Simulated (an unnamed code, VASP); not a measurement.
## One calculation of NbTe3, two programs

```
Nb Te
1.0
     9.70641    0.00000    0.00000
    -4.85321    8.40600    0.00000
     0.00000    0.00000    3.42087
Nb Te
2 6
Cartesian
  0.0000 5.6040 0.8552
  4.8532 2.8020 2.5656
  4.8532 4.9855 0.8552
  -1.8909 6.6957 2.5656
  2.9623 1.7103 0.8552
  0.0000 3.4205 2.5656
  6.7441 1.7103 0.8552
  1.8909 6.6957 2.5656
```

Alike in both runs: task relaxation of cell and atoms; functional PBE; k mesh 3 × 3 × 6; occupations gaussian, width 0.1 eV; no spin polarisation.

```csv
,VASP,unnamed code
version,VASP 6.6.1,unnamed code
potentials or method,"VASP PAW PBE potentials, release 64 (Nb_sv, Te)","scalar-relativistic, plane waves, PAW"
plane-wave cutoff (eV),600,420
valence electrons in the cell,62,122
```

|  | VASP | unnamed code | unnamed code less VASP |
| --- | --- | --- | --- |
| gap on the k mesh at the Fermi level, each at its own relaxed structure (eV) | none | none | - |
| relaxed volume (Å³/atom) | 35.90 | 35.67 | -0.230 |
| relaxed length of the cell vector where the two differ most in proportion (Å) | 9.832 | 9.794 | -0.0387 |

A gap of «none» marks a metal or a gap that the smearing closes. VASP's potentials hold 62 valence electrons a cell and the unnamed code's 122, so a difference there can come from the potentials and not from the codes.

Spin-orbit coupling is off throughout.

Cost of the runs:

|  | VASP | unnamed code |
| --- | --- | --- |
| wall time | not given | 108 s |
| run on | 1 core | 1 thread |
| processor | Intel Xeon 8259CL | AMD EPYC 7R43 (Zen 3) |
| launch command | `mpirun -np 1 vasp_std > vasp.out` | `dft run input.yaml --threads 1 --pin off --max-ram 2560MiB --backend cpu --events-out ev --progress --plain --runs-dir out` |

Each time is that of a single run on a shared host, so it is rough. The unnamed code's time covers its whole relaxation, of 4 steps. The unnamed code was a development build. These times show the scale of the cost.
